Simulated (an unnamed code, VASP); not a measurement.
## One calculation of BeZn3Te4, two programs

The input INCAR:

```
SYSTEM = BeZn3Te4
PREC = Accurate
ENCUT = 600
EDIFF = 1E-6
ISMEAR = 0
SIGMA = 0.1
LREAL = .FALSE.
LASPH = .TRUE.
NELM = 60
ALGO = Normal
ISIF = 3
LWAVE = .FALSE.
LCHARG = .FALSE.
GGA = PE
IBRION = 2
NSW = 80
EDIFFG = -0.025
```

The input KPOINTS:

```
regular mesh
0
G
  2 2 2
  0 0 0
```

Contents of POSCAR:

```
BeZn3Te4
1.0
    6.0444603215     -0.0107913822      0.0158000971
   -0.0107913822      5.8561939916     -0.0270283360
    0.0158000971     -0.0270283360      5.9554854186
Be Zn Te
1 3 4
Direct
    0.5004926347      0.5124222247      0.5028977390
   -0.0062388102     -0.0103765347      0.5082209253
   -0.0024040266      0.5071022653      0.0001962774
    0.4933993905      0.0011227907     -0.0070484955
    0.2731535234      0.2397877978      0.2603570834
    0.2712413990      0.7401345953      0.7446916098
    0.7369875016      0.2772197723      0.7301549733
    0.7333683877      0.7325870886      0.2605298873
```

Input for the unnamed code:

```yaml
crystal:
  lattice:
    - [6.0444603215, -0.0107913822, 0.0158000971]
    - [-0.0107913822, 5.8561939916, -0.027028336]
    - [0.0158000971, -0.027028336, 5.9554854186]
  atoms:
    - { symbol: Be, position: [0.5004926347, 0.5124222247, 0.502897739] }
    - { symbol: Zn, position: [-0.0062388102, -0.0103765347, 0.5082209253] }
    - { symbol: Zn, position: [-0.0024040266, 0.5071022653, 0.0001962774] }
    - { symbol: Zn, position: [0.4933993905, 0.0011227907, -0.0070484955] }
    - { symbol: Te, position: [0.2731535234, 0.2397877978, 0.2603570834] }
    - { symbol: Te, position: [0.271241399, 0.7401345953, 0.7446916098] }
    - { symbol: Te, position: [0.7369875016, 0.2772197723, 0.7301549733] }
    - { symbol: Te, position: [0.7333683877, 0.7325870886, 0.2605298873] }
basis:
  ecutwfc: 420
kpoints:
  mp_grid: { grid: [2, 2, 2] }
hamiltonian:
  xc: pbe
scf:
  occupations: { method: gaussian, width: 0.1 }
  lower_state_search: "off"
output:
  forces: true
  stress: true
  eigenvalues: true
relax:
  adjacent_minimum: "off"
  f_tol: 0.025
  max_steps: 60
  cell: { stress_tol: 0.25 }
```

Change from the starting cell: cell x1, atoms moved at random (sigma 0.05 Å) and cell strained at random (1.5 %), then relaxed without symmetry.

Alike in both runs: task relaxation of cell and atoms; functional PBE; k mesh 2 × 2 × 2; occupations gaussian, width 0.1 eV; no spin polarisation.

```csv
,VASP,unnamed code
version,VASP 6.6.1,unnamed code
potentials or method,"VASP PAW PBE potentials, release 64 (Be, Zn, Te)","scalar-relativistic, plane waves, PAW"
plane-wave cutoff (eV),600,420
valence electrons in the cell,62,102
```

VASP gave:

* gap on the k mesh at the Fermi level, each at its own relaxed structure (eV): 1.56
* relaxed volume (Å³/atom): 27.91
* relaxed length of the cell vector where the two differ most in proportion (Å): 6.070

Q: Estimate the unnamed code's values.

A: gap on the k mesh at the Fermi level, each at its own relaxed structure (eV): 1.56; relaxed volume (Å³/atom): 27.87; relaxed length of the cell vector where the two differ most in proportion (Å): 6.064.

VASP's potentials hold 62 valence electrons a cell and the unnamed code's 102, so a difference there can come from the potentials and not from the codes.

The k mesh is coarse, so the values compare programs but aren't converged. Neither program's run includes spin-orbit coupling.

Cost of the runs:

|  | unnamed code | VASP |
| --- | --- | --- |
| wall time | 9.9 s | not given |
| run on | 4 threads | 1 core |
| processor | Intel Xeon 6975P-C (Granite Rapids) | Intel Xeon Platinum 8488C (Sapphire Rapids) |
| launch command | `dft run input.yaml --threads 4 --pin off --max-ram 8192MiB --backend cpu --events-out ev --progress --plain --runs-dir out` | `mpirun -np 1 vasp_std > vasp.out` |

Each time is that of a single run on a host shared with other jobs, which can slow it. The unnamed code's time covers its whole relaxation, of 5 steps. The unnamed code was a development build. These times show the scale of the cost.
